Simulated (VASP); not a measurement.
# Li (Im-3m) in VASP: further runs

The runs below take Li through single point, with PBE.

Program: VASP 6.6.1. These are calculated values, not measurements. Logs are shortened: lines on timing, memory, paths and dates and some standing lists are left out, and cuts for length are marked.

## (1) The cell of the first run

Symmetry: Im-3m, No. 229, cubic system. The conventional cell has a = 3.389 Å, b = 3.389 Å, c = 3.389 Å, α = 90.00°, β = 90.00°, γ = 90.00°. Li (site symmetry m-3m) has 14 Li at 2.94 to 3.39 Å within 3.9 Å.

## (2) Single point, PBE (19.46 Å³/atom)

INCAR

```
SYSTEM = Li
PREC = Accurate ; ENCUT = 520
EDIFF = 1E-6 ; ISMEAR = -1
SIGMA = 0.03 ; LREAL = .False.
LASPH = .True. ; NELM = 60
ALGO = Normal ; ISIF = 2
LWAVE = .False. ; LCHARG = .True.
GGA = PE ; LELF = .True.
LVHAR = .True. ; NBANDS = 8
```

KPOINTS

```
Automatic mesh
0
Gamma
  14 14 14
  0 0 0
```

POSCAR

```
Li
1.0
   -1.6945398788      1.6945398788      1.6945398788
    1.6945398788     -1.6945398788      1.6945398788
    1.6945398788      1.6945398788     -1.6945398788
Li
1
Direct
    0.0000000000      0.0000000000      0.0000000000
```

Potentials or basis: VASP PAW PBE potentials, release 64 (Li_sv).

On the command line:

```bash
> cat potpaw_PBE.64/Li_sv/POTCAR > POTCAR
> mpirun -np 1 vasp_std > vasp.out
```

OUTCAR:

```text
SYSTEM = Li
   PREC = Accurate
   ENCUT = 520
   EDIFF = 1E-6
   ISMEAR = -1
   LREAL = .False.
   LASPH = .True.
   NELM = 60
   ISIF = 2
   GGA = PE

 ion  position               nearest neighbor table
   1  0.000  0.000  0.000-

  LATTYP: Found a body centered cubic cell.
 ALAT       =     3.3890797576

  Lattice vectors:

 A1 = (  -1.6945398788,   1.6945398788,   1.6945398788)
 A2 = (   1.6945398788,  -1.6945398788,   1.6945398788)
 A3 = (   1.6945398788,   1.6945398788,  -1.6945398788)

Analysis of symmetry for initial positions (statically):
=====================================================================
 Subroutine PRICEL returns:
 Original cell was already a primitive cell.

 Routine SETGRP: Setting up the symmetry group for a
 body centered cubic supercell.

 Subroutine GETGRP returns: Found 48 space group operations
 (whereof 48 operations were pure point group operations)
 out of a pool of 48 trial point group operations.

The static configuration has the point symmetry O_h .

Analysis of symmetry for dynamics (positions and initial velocities):
=====================================================================
 Subroutine PRICEL returns:
 Original cell was already a primitive cell.

 Routine SETGRP: Setting up the symmetry group for a
 body centered cubic supercell.

 Subroutine GETGRP returns: Found 48 space group operations
 (whereof 48 operations were pure point group operations)
 out of a pool of 48 trial point group operations.

The dynamic configuration has the point symmetry O_h .

 Subroutine INISYM returns: Found 48 space group operations
 (whereof 48 operations are pure point group operations),
 and found     1 'primitive' translations

----------------------------------------------------------------------------------------

                                     Primitive cell

  volume of cell :      19.4633

  direct lattice vectors                    reciprocal lattice vectors
    -1.694539879  1.694539879  1.694539879     0.000000000  0.295065349  0.295065349
     1.694539879 -1.694539879  1.694539879     0.295065349  0.000000000  0.295065349
     1.694539879  1.694539879 -1.694539879     0.295065349  0.295065349  0.000000000

  length of vectors
     2.935029166  2.935029166  2.935029166     0.417285418  0.417285418  0.417285418

  position of ions in fractional coordinates (direct lattice)
     0.000000000  0.000000000  0.000000000

  ion indices of the primitive-cell ions
   primitive index   ion index
                 1           1

----------------------------------------------------------------------------------------

 KPOINTS: Automatic mesh

Automatic generation of k-mesh.
 Grid dimensions read from file:
 generate k-points for:   14   14   14

 Generating k-lattice:

  Cartesian coordinates                     Fractional coordinates (reciprocal lattice)
     0.000000000  0.021076096  0.021076096     0.071428571  0.000000000  0.000000000
     0.021076096  0.000000000  0.021076096     0.000000000  0.071428571  0.000000000
     0.021076096  0.021076096  0.000000000     0.000000000  0.000000000  0.071428571

  Length of vectors
     0.029806101  0.029806101  0.029806101

  Shift w.r.t. Gamma in fractional coordinates (k-lattice)
     0.000000000  0.000000000  0.000000000

 Subroutine IBZKPT returns following result:
 ===========================================

 Found    104 irreducible k-points:

 Following reciprocal coordinates:
            Coordinates               Weight
  0.000000  0.000000  0.000000      1.000000
  0.071429  0.000000  0.000000     12.000000
  0.142857  0.000000  0.000000     12.000000
  0.214286  0.000000  0.000000     12.000000
  0.285714  0.000000  0.000000     12.000000
  0.357143  0.000000  0.000000     12.000000
[... 16 lines left out ...]
  0.285714  0.285714  0.000000     24.000000
  0.357143  0.285714  0.000000     24.000000
 [... further k-points ...]
   k-points           NKPTS =    104   k-points in BZ     NKDIM =    104   number of bands    NBANDS=      8
   number of dos      NEDOS =    301   number of ions     NIONS =      1
   total plane-waves  NPLWV =  13824
   dimension x,y,z NGX =    24 NGY =   24 NGZ =   24
   dimension x,y,z NGXF=    48 NGYF=   48 NGZF=   48
   ions per type =               1
   NGX,Y,Z   is equivalent  to a cutoff of  13.59, 13.59, 13.59 a.u.
   NGXF,Y,Z  is equivalent  to a cutoff of  27.19, 27.19, 27.19 a.u.
 SYSTEM =  Li
   PREC   = accura    normal or accurate (medium, high low for compatibility)
   ISTART =      0    job   : 0-new  1-cont  2-samecut
   ICHARG =      2    charge: 1-file 2-atom 10-const
   ISPIN  =      1    spin polarized calculation?
   LNONCOLLINEAR =      F non collinear calculations
   LSORBIT =      F    spin-orbit coupling
   LASPH  =      T    aspherical Exc in radial PAW
   ENCUT  =  520.0 eV  38.22 Ry    6.18 a.u.   5.46  5.46  5.46*2*pi/ulx,y,z
   NELM   =     60;   NELMIN=  2; NELMDL= -5     # of ELM steps
   EDIFF  = 0.1E-05   stopping-criterion for ELM
   LREAL  =      F    real-space projection
   EDIFFG = 0.1E-04   stopping-criterion for IOM
   NSW    =      0    number of steps for IOM
   IBRION =     -1    ionic relax: 0-MD 1-quasi-New 2-CG
   NFREE  =      0    steps in history (QN), initial steepest desc. (CG)
   ISIF   =      2    stress and relaxation
   ISYM   =      2    0-nonsym 1-usesym 2-fastsym
   POTIM  = 0.5000    time-step for ionic-motion
   TEBEG  =    0.0;   TEEND  =   0.0 temperature during run
   PSTRESS=    0.0 pullay stress
   NELECT =       3.0000    total number of electrons
   NUPDOWN=      -1.0000    fix difference up-down
   EMIN   =  10.00;   EMAX   =-10.00  energy-range for DOS
   EFERMI =   0.00;   METHOD = LEGACY
   ISMEAR =    -1;   SIGMA  =   0.03  broadening in eV -4-tet -1-fermi 0-gaus
   EFERMI_NEDOS =   21; number of points for ismear=-14 and -15
   IALGO  =     38    algorithm
   IMIX   =      4    mixing-type and parameters
     AMIX     =   0.40;   BMIX     =  1.00
     AMIX_MAG =   1.60;   BMIX_MAG =  1.00
  volume/ion in A,a.u.               =      19.46       131.34
  Fermi-wavevector in a.u.,A,eV,Ry     =   0.877762  1.658730 10.482829  0.770466
  Thomas-Fermi vector in A             =   1.997755
   LORBIT       =      0    0 simple, 1 ext, 2 COOP (PROOUT), +10 PAW based schemes
   GGA     = PE    functional components
   LHFCALC =     F    Hartree Fock is set to
   AEXX    =    0.0000 exact exchange contribution
   IVDW    =     0    specifies the selected vdW correction
   LEPSILON=     F    determine dielectric tensor
   LRPA    =     F    only Hartree local field effects (RPA)
 non-spin polarized calculation
  energy-cutoff  :      520.00
  volume of cell :       19.46
 maximum number of plane-waves:       539
 NGX is ok and might be reduce to    24
   NGX = 11   NGY = 11   NGZ = 11

 number of electron       3.0000007 magnetization

 Free energy of the ion-electron system (eV)
  ---------------------------------------------------
  ext. energy  EPLUGINS =         0.00000000
  ---------------------------------------------------
  free energy    TOTEN  =        -1.90199898 eV

  energy without entropy =       -1.89975611  energy(sigma->0) =       -1.90087754

 E-fermi :   0.7329     XC(G=0):  -7.1438

 val. band max:        0.7255305054   @ k =   0.2857   0.2143   0.0000
 cond. band min:       0.7585555064   @ k =  -0.3571   0.4286   0.1429
 fundamental gap:      0.0330250010
 Fermi energy:         0.7329174075

 k-point     1 :       0.0000    0.0000    0.0000
  band No.  band energies     occupation
      1     -45.7192      2.00000
      2      -2.8720      2.00000
      3      15.7763      0.00000
      4      15.7763      0.00000
      5      15.7764      0.00000
      6      20.6321      0.00000
      7      20.6321      0.00000
      8      20.6321      0.00000

 k-point     2 :       0.0714    0.0000    0.0000
  band No.  band energies     occupation
      1     -45.7181      2.00000
      2      -2.7744      2.00000
      3      15.0949      0.00000
      4      15.2807      0.00000
      5      15.5998      0.00000
      6      19.2286      0.00000
      7      19.4422      0.00000
      8      20.7740      0.00000

 k-point     3 :       0.1429    0.0000    0.0000
  band No.  band energies     occupation
      1     -45.7150      2.00000
      2      -2.4803      2.00000
      3      13.1910      0.00000
      4      14.2962      0.00000
      5      15.1123      0.00000
      6      18.0274      0.00000
      7      18.2343      0.00000
      8      20.4311      0.00000

 k-point     4 :       0.2143    0.0000    0.0000
  band No.  band energies     occupation
      1     -45.7104      2.00000
      2      -1.9903      2.00000
      3      10.8467      0.00000
      4      13.3135      0.00000
      5      14.4640      0.00000
      6      16.8435      0.00000
      7      17.9435      0.00000
      8      20.6576      0.00000

 k-point     5 :       0.2857    0.0000    0.0000
  band No.  band energies     occupation
      1     -45.7053      2.00000
      2      -1.3089      2.00000
      3       8.5702      0.00000
      4      12.4941      0.00000
      5      13.8322      0.00000
      6      15.9170      0.00000
      7      17.9608      0.00000
      8      21.3084      0.00000

 k-point     6 :       0.3571    0.0000    0.0000
  band No.  band energies     occupation
      1     -45.7007      2.00000
      2      -0.4589      2.00000
      3       6.5364      0.00000
      4      11.8906      0.00000
      5      13.3297      0.00000
      6      15.2536      0.00000
      7      18.1266      0.00000
      8      22.2572      0.00000

 k-point     7 :       0.4286    0.0000    0.0000
  band No.  band energies     occupation
      1     -45.6975      2.00000
      2       0.4573      1.99980
      3       4.8974      0.00000
      4      11.5231      0.00000
      5      13.0124      0.00000
      6      14.8552      0.00000
      7      18.3134      0.00000
      8      23.3333      0.00000

 k-point     8 :       0.5000    0.0000    0.0000
  band No.  band energies     occupation
      1     -45.6964      2.00000
      2       0.9760      0.00061
      3       4.1356      0.00000
      4      11.3999      0.00000
      5      12.9043      0.00000
      6      14.7223      0.00000
      7      18.3943      0.00000
      8      23.9584      0.00000

 k-point     9 :       0.0714    0.0714    0.0000
  band No.  band energies     occupation
      1     -45.7160      2.00000
      2      -2.5782      2.00000
      3      14.1670      0.00000
      4      14.2344      0.00000
      5      15.0497      0.00000
      6      18.4027      0.00000
      7      18.6786      0.00000
      8      20.5131      0.00000

 k-point    10 :       0.1429    0.0714    0.0000
  band No.  band energies     occupation
      1     -45.7121      2.00000
      2      -2.1858      2.00000
      3      12.0429      0.00000
      4      13.1976      0.00000
      5      14.2845      0.00000
      6      17.9940      0.00000
      7      18.0405      0.00000
      8      20.5656      0.00000
[... 78 lines left out ...]
 k-point    18 :       0.3571    0.1429    0.0000
  band No.  band energies     occupation
      1     -45.6964      2.00000
      2       0.8057      0.16232
      3       4.9588      0.00000
      4       9.5773      0.00000
      5      11.9622      0.00000
      6      17.6450      0.00000
      7      19.1479      0.00000
      8      23.0900      0.00000

 k-point    19 :       0.4286    0.1429    0.0000
  band No.  band energies     occupation
      1     -45.6954      2.00000
      2       1.3706      0.00000
      3       4.1578      0.00000
      4       9.4580      0.00000
      5      11.8546      0.00000
      6      17.5757      0.00000
      7      19.3412      0.00000
      8      23.5790      0.00000

 k-point    20 :       0.2143    0.2143    0.0000
  band No.  band energies     occupation
      1     -45.6995      2.00000
      2      -0.2237      2.00000
      3       7.2330      0.00000
      4       9.1432      0.00000
      5      12.2892      0.00000
      6      18.2790      0.00000
      7      19.1072      0.00000
      8      22.6263      0.00000

 k-point    21 :       0.2857    0.2143    0.0000
  band No.  band energies     occupation
      1     -45.6964      2.00000
      2       0.7255      1.12250
      3       5.6415      0.00000
      4       8.4169      0.00000
      5      11.9426      0.00000
      6      18.5656      0.00000
      7      19.6375      0.00000
      8      23.3061      0.00000

 k-point    22 :       0.3571    0.2143   -0.0000
  band No.  band energies     occupation
      1     -45.6947      2.00000
      2       1.6638      0.00000
      3       4.3165      0.00000
      4       8.1085      0.00000
      5      11.7641      0.00000
      6      18.6744      0.00000
      7      20.2996      0.00000
      8      22.4621      0.00000

 k-point    23 :       0.2857    0.2857    0.0000
  band No.  band energies     occupation
      1     -45.6945      2.00000
      2       1.7516      0.00000
      3       4.5137      0.00000
      4       7.5131      0.00000
      5      11.7406      0.00000
      6      19.3175      0.00000
      7      20.2078      0.00000
      8      22.3598      0.00000

 k-point    24 :       0.3571    0.2857    0.0000
  band No.  band energies     occupation
      1     -45.6938      2.00000
      2       2.5523      0.00000
      3       3.6495      0.00000
      4       7.2374      0.00000
      5      11.6723      0.00000
      6      19.7013      0.00000
      7      20.9569      0.00000
      8      21.0849      0.00000

 [... further k-points ...]

------------------------ aborting loop because EDIFF is reached ----------------------------------------

  FORCE on cell =-STRESS in cart. coord.  units (eV):
  Direction    XX          YY          ZZ          XY          YZ          ZX
  --------------------------------------------------------------------------------------
  -------------------------------------------------------------------------------------
  Total        0.0648774      0.0648774      0.0648774     -0.0000000     -0.0000000      0.0000000
  in kB        5.3405798      5.3405798      5.3405798     -0.0000000     -0.0000000      0.0000000
  external PRESSURE =       5.3405798 kB  Pullay stress =       0.0000000 kB

 VOLUME and BASIS-vectors are now :
 -----------------------------------------------------------------------------
  energy-cutoff  :      520.00
  volume of cell :       19.46
      direct lattice vectors                 reciprocal lattice vectors
    -1.694539879  1.694539879  1.694539879     0.000000000  0.295065349  0.295065349
     1.694539879 -1.694539879  1.694539879     0.295065349  0.000000000  0.295065349
     1.694539879  1.694539879 -1.694539879     0.295065349  0.295065349  0.000000000

 POSITION                                       TOTAL-FORCE (eV/Angst)
 -----------------------------------------------------------------------------------
      0.00000      0.00000      0.00000         0.000000      0.000000      0.000000
 -----------------------------------------------------------------------------------
    total drift:                                0.000000      0.000000     -0.000000

  FREE ENERGIE OF THE ION-ELECTRON SYSTEM (eV)
  ---------------------------------------------------
  free  energy   TOTEN  =        -1.9019989777 eV

  energy  without entropy=       -1.8997561094  energy(sigma->0) =       -1.90087754
```

It took 27 s on 1 thread of Intel Xeon 8259CL, shared host; peak memory 0.13 GiB.

Results:

| Property | Result |
| --- | --- |
| Free energy | -1.9020 eV |
| Band gap on the k mesh | zero (an odd number of electrons rules out a gap without spin polarisation) |

Caveat: the cutoff is under 1.25 times the usual one of these potentials, so pressure, stress and relaxed cells hold a basis-set (Pulay) error.

[end of part 1 of 2]

The gap in the log of VASP goes by the Fermi energy; the results here count the filled bands.